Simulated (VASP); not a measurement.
# Y7C4I8 (a cell with a defect) in VASP: single point with PBEsol

Aim: the single point of Y7C4I8 (a cell with a defect) with PBEsol.

Everything below comes from runs of VASP 6.6.1. Logs are shortened: lines on timing, memory, paths and dates and some standing lists are left out, and cuts for length are marked.

### 1 The cell of the first run

The cell holds a defect, 19 atoms: a = 7.631 Å, b = 7.631 Å, c = 10.557 Å, α = 90.00°, β = 90.00°, γ = 120.00°.

### 2 Single point, PBEsol

File INCAR:

```
SYSTEM = Y7C4I8
  PREC = Accurate
  ENCUT = 520
  EDIFF = 1E-6
  ISMEAR = 0
  SIGMA = 0.05
  LREAL = .False.
  LASPH = .True.
  NELM = 120
  ALGO = Normal
  ISIF = 2
  LWAVE = .False.
  LCHARG = .False.
  GGA = PS
  NBANDS = 90
  GGA_COMPAT = .False.
  KPAR = 4
```

File KPOINTS:

```
Automatic mesh
0
Gamma
  6 6 2
  0 0 0
```

File POSCAR:

```
Y7C4I8
1.0
    3.8155295755      6.6086910827      0.0000000000
    3.8155295756     -6.6086910827      0.0000000000
    0.0000000000      0.0000000000    -10.5574271889
Y C I
7 4 8
Direct
    0.1638292843      0.8117760481      0.8745472580
    0.6882252471      0.3361699050      0.8745465003
    0.6584856830      0.8415152701      0.8595465389
    0.3361699807      0.6882251715      0.1254534818
    0.2499982689      0.2499981175      0.0000000000
    0.8415151944      0.6584857587      0.1404533485
    0.8117764615      0.1638293951      0.1254527241
   -0.0450252047     -0.0450252047      0.9999999821
   -0.0037270133      0.5037273310      1.0220249505
    0.5037274067     -0.0037270889      0.9779750137
    0.5450226394      0.5450226394      0.9999999821
    0.1821916833      0.3178091586      0.2879040457
    0.1743205037      0.8368987579      0.3347808076
    0.6631024009      0.3256796084      0.3347800498
    0.6671907756      0.8328096533      0.3309765663
    0.3256795327      0.6631024765      0.6652198376
    0.3178090073      0.1821918346      0.7120962206
    0.8328095979      0.6671905689      0.6690234158
    0.8368986822      0.1743205794      0.6652190798
```

Potentials or basis: VASP PAW PBE potentials, release 64 (Y_sv, C, I).

Started as:

```bash
> cat potpaw_PBE.64/Y_sv/POTCAR potpaw_PBE.64/C/POTCAR potpaw_PBE.64/I/POTCAR > POTCAR
> mpirun -np 4 vasp_std > vasp.out
```

OUTCAR:

```text
SYSTEM = Y7C4I8
   PREC = Accurate
   ENCUT = 520
   EDIFF = 1E-6
   ISMEAR = 0
   LREAL = .False.
   LASPH = .True.
   NELM = 120
   ISIF = 2
   GGA = PS

 ion  position               nearest neighbor table
   1  0.164  0.812  0.875-  10 2.50   9 2.57   8 2.69  17 3.00  16 3.02  18 3.09   4 3.30   5 3.34
                             6 3.52   2 3.63   3 3.67   3 3.98   2 4.00
   2  0.688  0.336  0.875-  10 2.50   9 2.57  11 2.69  17 3.00  19 3.02  18 3.09   7 3.30   5 3.34
                             6 3.52   1 3.63   3 3.67   3 3.98   1 4.00
   3  0.658  0.842  0.860-  10 2.40   8 2.47  11 2.47  16 3.01  19 3.01  18 3.06   7 3.52   4 3.52
                             2 3.67   1 3.67   6 3.83   1 3.98   2 3.98   5 4.27   5 4.27
   4  0.336  0.688  0.125-   9 2.50  10 2.57  11 2.69  12 3.00  13 3.02  15 3.09   1 3.30   5 3.34
                             3 3.52   7 3.63   6 3.67   6 3.98   7 4.00
   5  0.250  0.250  0.000-   8 2.25  11 2.25  17 3.17  12 3.17   7 3.34   1 3.34   2 3.34   4 3.34
                             6 4.27   3 4.27   6 4.27   3 4.27
   6  0.842  0.658  0.140-   9 2.40   8 2.47  11 2.47  14 3.01  13 3.01  15 3.06   1 3.52   2 3.52
                             4 3.67   7 3.67   3 3.83   7 3.98   4 3.98   5 4.27   5 4.27
   7  0.812  0.164  0.125-   9 2.50  10 2.57   8 2.69  12 3.00  14 3.02  15 3.09   2 3.30   5 3.34
                             3 3.52   4 3.63   6 3.67   6 3.98   4 4.00
   8  0.955  0.955  1.000-   5 2.25   6 2.47   3 2.47   7 2.69   1 2.69
   9  0.996  0.504  0.022-   6 2.40   4 2.50   7 2.50   1 2.57   2 2.57
  10  0.504  0.996  0.978-   3 2.40   2 2.50   1 2.50   4 2.57   7 2.57
  11  0.545  0.545  1.000-   5 2.25   6 2.47   3 2.47   4 2.69   2 2.69
  12  0.182  0.318  0.288-   7 3.00   4 3.00   5 3.17
  13  0.174  0.837  0.335-   6 3.01   4 3.02
  14  0.663  0.326  0.335-   6 3.01   7 3.02
  15  0.667  0.833  0.331-   6 3.06   4 3.09   7 3.09
  16  0.326  0.663  0.665-   3 3.01   1 3.02
  17  0.318  0.182  0.712-   2 3.00   1 3.00   5 3.17
  18  0.833  0.667  0.669-   3 3.06   2 3.09   1 3.09
  19  0.837  0.174  0.665-   3 3.01   2 3.02

  LATTYP: Found a hexagonal cell.
 ALAT       =     7.6310591511
 C/A-ratio  =     1.3834812416

  Lattice vectors:

 A1 = (   3.8155295755,   6.6086910827,   0.0000000000)
 A2 = (   3.8155295756,  -6.6086910827,   0.0000000000)
 A3 = (   0.0000000000,   0.0000000000, -10.5574271889)

Analysis of symmetry for initial positions (statically):
=====================================================================
 Subroutine PRICEL returns:
 Original cell was already a primitive cell.

 Routine SETGRP: Setting up the symmetry group for a
 hexagonal supercell.

 Subroutine GETGRP returns: Found  4 space group operations
 (whereof  2 operations were pure point group operations)
 out of a pool of 24 trial point group operations.

The static configuration has the point symmetry C_2 .
 The point group associated with its full space group is C_2h.

Analysis of symmetry for dynamics (positions and initial velocities):
=====================================================================
 Subroutine PRICEL returns:
 Original cell was already a primitive cell.

 Routine SETGRP: Setting up the symmetry group for a
 hexagonal supercell.

 Subroutine GETGRP returns: Found  4 space group operations
 (whereof  2 operations were pure point group operations)
 out of a pool of 24 trial point group operations.

The dynamic configuration has the point symmetry C_2 .
 The point group associated with its full space group is C_2h.

 Subroutine INISYM returns: Found  4 space group operations
 (whereof  2 operations are pure point group operations),
 and found     1 'primitive' translations

----------------------------------------------------------------------------------------

                                     Primitive cell

  volume of cell :     532.4249

  direct lattice vectors                    reciprocal lattice vectors
     3.815529575  6.608691083  0.000000000     0.131043408  0.075657947  0.000000000
     3.815529576 -6.608691083  0.000000000     0.131043408 -0.075657947  0.000000000
     0.000000000  0.000000000-10.557427189     0.000000000  0.000000000 -0.094720047

  length of vectors
     7.631059151  7.631059151 10.557427189     0.151315894  0.151315894  0.094720047

  position of ions in fractional coordinates (direct lattice)
     0.163829284  0.811776048  0.874547258
     0.688225247  0.336169905  0.874546500
     0.658485683  0.841515270  0.859546539
     0.336169981  0.688225172  0.125453482
     0.249998269  0.249998117  0.000000000
     0.841515194  0.658485759  0.140453349
[... 11 lines left out ...]
     0.832809598  0.667190569  0.669023416
     0.836898682  0.174320579  0.665219080

  ion indices of the primitive-cell ions
   primitive index   ion index
                 1           1
                 2           2
                 3           3
                 4           4
                 5           5
                 6           6
[... 11 lines left out ...]
                18          18
                19          19

----------------------------------------------------------------------------------------

 KPOINTS: Automatic mesh

Automatic generation of k-mesh.
 Grid dimensions read from file:
 generate k-points for:    6    6    2

 Generating k-lattice:

  Cartesian coordinates                     Fractional coordinates (reciprocal lattice)
     0.021840568  0.012609658  0.000000000     0.166666667  0.000000000  0.000000000
     0.021840568 -0.012609658  0.000000000     0.000000000  0.166666667  0.000000000
     0.000000000  0.000000000 -0.047360024     0.000000000  0.000000000  0.500000000

  Length of vectors
     0.025219316  0.025219316  0.047360024

  Shift w.r.t. Gamma in fractional coordinates (k-lattice)
     0.000000000  0.000000000  0.000000000

 Subroutine IBZKPT returns following result:
 ===========================================

 Found     26 irreducible k-points:

 Following reciprocal coordinates:
            Coordinates               Weight
  0.000000  0.000000  0.000000      1.000000
  0.166667  0.000000  0.000000      4.000000
 -0.166667  0.166667  0.000000      2.000000
  0.333333  0.000000  0.000000      4.000000
 -0.333333  0.333333  0.000000      2.000000
  0.500000  0.000000  0.000000      2.000000
[... 16 lines left out ...]
  0.333333  0.166667  0.500000      4.000000
 -0.166667  0.500000  0.500000      4.000000
 [... further k-points ...]
   k-points           NKPTS =     26   k-points in BZ     NKDIM =     26   number of bands    NBANDS=     90
   number of dos      NEDOS =    301   number of ions     NIONS =     19
   total plane-waves  NPLWV = 288000
   dimension x,y,z NGX =    60 NGY =   60 NGZ =   80
   dimension x,y,z NGXF=   120 NGYF=  120 NGZF=  160
   ions per type =               7   4   8
   NGX,Y,Z   is equivalent  to a cutoff of  13.07, 13.07, 12.60 a.u.
   NGXF,Y,Z  is equivalent  to a cutoff of  26.14, 26.14, 25.19 a.u.
 SYSTEM =  Y7C4I8
   PREC   = accura    normal or accurate (medium, high low for compatibility)
   ISTART =      0    job   : 0-new  1-cont  2-samecut
   ICHARG =      2    charge: 1-file 2-atom 10-const
   ISPIN  =      1    spin polarized calculation?
   LNONCOLLINEAR =      F non collinear calculations
   LSORBIT =      F    spin-orbit coupling
   LASPH  =      T    aspherical Exc in radial PAW
   ENCUT  =  520.0 eV  38.22 Ry    6.18 a.u.  14.19 14.19 19.63*2*pi/ulx,y,z
   NELM   =    120;   NELMIN=  2; NELMDL= -5     # of ELM steps
   EDIFF  = 0.1E-05   stopping-criterion for ELM
   LREAL  =      F    real-space projection
   EDIFFG = 0.1E-04   stopping-criterion for IOM
   NSW    =      0    number of steps for IOM
   IBRION =     -1    ionic relax: 0-MD 1-quasi-New 2-CG
   NFREE  =      0    steps in history (QN), initial steepest desc. (CG)
   ISIF   =      2    stress and relaxation
   ISYM   =      2    0-nonsym 1-usesym 2-fastsym
   POTIM  = 0.5000    time-step for ionic-motion
   TEBEG  =    0.0;   TEEND  =   0.0 temperature during run
   PSTRESS=    0.0 pullay stress
   NELECT =     149.0000    total number of electrons
   NUPDOWN=      -1.0000    fix difference up-down
   EMIN   =  10.00;   EMAX   =-10.00  energy-range for DOS
   EFERMI =   0.00;   METHOD = LEGACY
   ISMEAR =     0;   SIGMA  =   0.05  broadening in eV -4-tet -1-fermi 0-gaus
   EFERMI_NEDOS =   21; number of points for ismear=-14 and -15
   IALGO  =     38    algorithm
   IMIX   =      4    mixing-type and parameters
     AMIX     =   0.40;   BMIX     =  1.00
     AMIX_MAG =   1.60;   BMIX_MAG =  1.00
  volume/ion in A,a.u.               =      28.02       189.10
  Fermi-wavevector in a.u.,A,eV,Ry     =   1.070822  2.023561 15.601266  1.146661
  Thomas-Fermi vector in A             =   2.206544
   LORBIT       =      0    0 simple, 1 ext, 2 COOP (PROOUT), +10 PAW based schemes
   GGA     = PS    functional components
   LHFCALC =     F    Hartree Fock is set to
   AEXX    =    0.0000 exact exchange contribution
   IVDW    =     0    specifies the selected vdW correction
   LEPSILON=     F    determine dielectric tensor
   LRPA    =     F    only Hartree local field effects (RPA)
 non-spin polarized calculation
 Gauss-broadening in eV      SIGMA  =   0.05
  energy-cutoff  :      520.00
  volume of cell :      532.42
 maximum number of plane-waves:     14352
 NGX is ok and might be reduce to    60

 number of electron     149.0000001 magnetization

 Free energy of the ion-electron system (eV)
  ---------------------------------------------------
  ext. energy  EPLUGINS =         0.00000000
  ---------------------------------------------------
  free energy    TOTEN  =      -113.14618225 eV

  energy without entropy =     -113.12285830  energy(sigma->0) =     -113.13452027

 E-fermi :   3.2556     XC(G=0):  -9.3217

 val. band max:        3.2544930011   @ k =  -0.1667   0.3333   0.5000
 cond. band min:       3.2556262002   @ k =   0.3333   0.1667   0.0000
 fundamental gap:      0.0011331991
 Fermi energy:         3.2555815447

 k-point     1 :       0.0000    0.0000    0.0000
  band No.  band energies     occupation
      1     -38.5004      2.00000
      2     -38.1562      2.00000
      3     -38.1437      2.00000
      4     -38.1269      2.00000
      5     -38.1137      2.00000
      6     -37.8368      2.00000
[... 78 lines left out ...]
     85       7.1850      0.00000
     86       7.1866      0.00000

 k-point     2 :       0.1667    0.0000    0.0000
  band No.  band energies     occupation
      1     -38.5004      2.00000
      2     -38.1557      2.00000
      3     -38.1448      2.00000
      4     -38.1257      2.00000
      5     -38.1143      2.00000
      6     -37.8369      2.00000
[... 1947 lines left out ...]
     85       6.8866      0.00000
     86       7.1375      0.00000

 k-point    24 :      -0.1667    0.5000    0.5000
  band No.  band energies     occupation
      1     -38.5002      2.00000
      2     -38.1544      2.00000
      3     -38.1475      2.00000
      4     -38.1220      2.00000
      5     -38.1165      2.00000
      6     -37.8374      2.00000
[... 78 lines left out ...]
     85       6.9698      0.00000
     86       7.1662      0.00000

 [... further k-points ...]

 [bands above 86 left out]

------------------------ aborting loop because EDIFF is reached ----------------------------------------

  FORCE on cell =-STRESS in cart. coord.  units (eV):
  Direction    XX          YY          ZZ          XY          YZ          ZX
  --------------------------------------------------------------------------------------
  -------------------------------------------------------------------------------------
  Total        1.6829230      0.5569639     -0.3208219     -0.0000000     -1.1333500      0.0000000
  in kB        5.0642653      1.6760202     -0.9654198     -0.0000000     -3.4104860      0.0000000
  external PRESSURE =       1.9249552 kB  Pullay stress =       0.0000000 kB

 VOLUME and BASIS-vectors are now :
 -----------------------------------------------------------------------------
  energy-cutoff  :      520.00
  volume of cell :      532.42
      direct lattice vectors                 reciprocal lattice vectors
     3.815529575  6.608691083  0.000000000     0.131043408  0.075657947  0.000000000
     3.815529576 -6.608691083  0.000000000     0.131043408 -0.075657947  0.000000000
     0.000000000  0.000000000-10.557427189     0.000000000  0.000000000 -0.094720047

 POSITION                                       TOTAL-FORCE (eV/Angst)
 -----------------------------------------------------------------------------------
      3.72245     -4.28208     -9.23297        -0.154034      0.125920      0.058993
      3.90861      2.32662     -9.23296         0.154034      0.125920      0.058993
      5.72330     -1.20959     -9.07460        -0.000000      0.351403     -0.195122
      3.90861     -2.32662     -1.32447         0.154034     -0.125920     -0.058993
      1.90775      0.00000      0.00000         0.000000     -0.000000     -0.000000
      5.72330      1.20958     -1.48283         0.000000     -0.351403      0.195122
[... 11 lines left out ...]
      5.72329      1.09453     -7.06317        -0.000000      0.013684      0.039062
      3.85834      4.37877     -7.02300        -0.024694     -0.101850      0.023410
 -----------------------------------------------------------------------------------
    total drift:                               -0.103553     -0.000762     -0.001263

  FREE ENERGIE OF THE ION-ELECTRON SYSTEM (eV)
  ---------------------------------------------------
  free  energy   TOTEN  =      -113.1461822463 eV

  energy  without entropy=     -113.1228582951  energy(sigma->0) =     -113.13452027
```

Wall time 17 min (4 MPI ranks of Intel Xeon Platinum 8259CL at 2.50GHz (Skylake/Cascade Lake), shared host); peak memory 1.3 GiB.

Results:

* Free energy: -113.1462 eV
* Pressure: 0.2 GPa
* Largest force: 0.402 eV/Å
* Band gap on the k mesh: zero (an odd number of electrons rules out a gap without spin polarisation)

Forces on the atoms (eV/Å):
```
Y   -0.154  0.126  0.059
Y    0.154  0.126  0.059
Y    0.000  0.351 -0.195
Y    0.154 -0.126 -0.059
Y    0.000  0.000  0.000
Y    0.000 -0.351  0.195
Y   -0.154 -0.126 -0.059
C   -0.155  0.000  0.000
C    0.000  0.077  0.178
C    0.000 -0.077 -0.178
C    0.155  0.000  0.000
I    0.000  0.188  0.065
I   -0.025  0.102 -0.023
I    0.025  0.102 -0.023
I    0.000 -0.014 -0.039
I    0.025 -0.102  0.023
I    0.000 -0.188 -0.065
I    0.000  0.014  0.039
I   -0.025 -0.102  0.023
```

Caveat: the PAW data sets were made with another functional, which shifts forces and pressure a little; spin-orbit coupling is left out, which moves the levels of the heavy elements; an odd number of electrons without spin polarisation forces a metal; a magnetic or distorted state may lie lower.
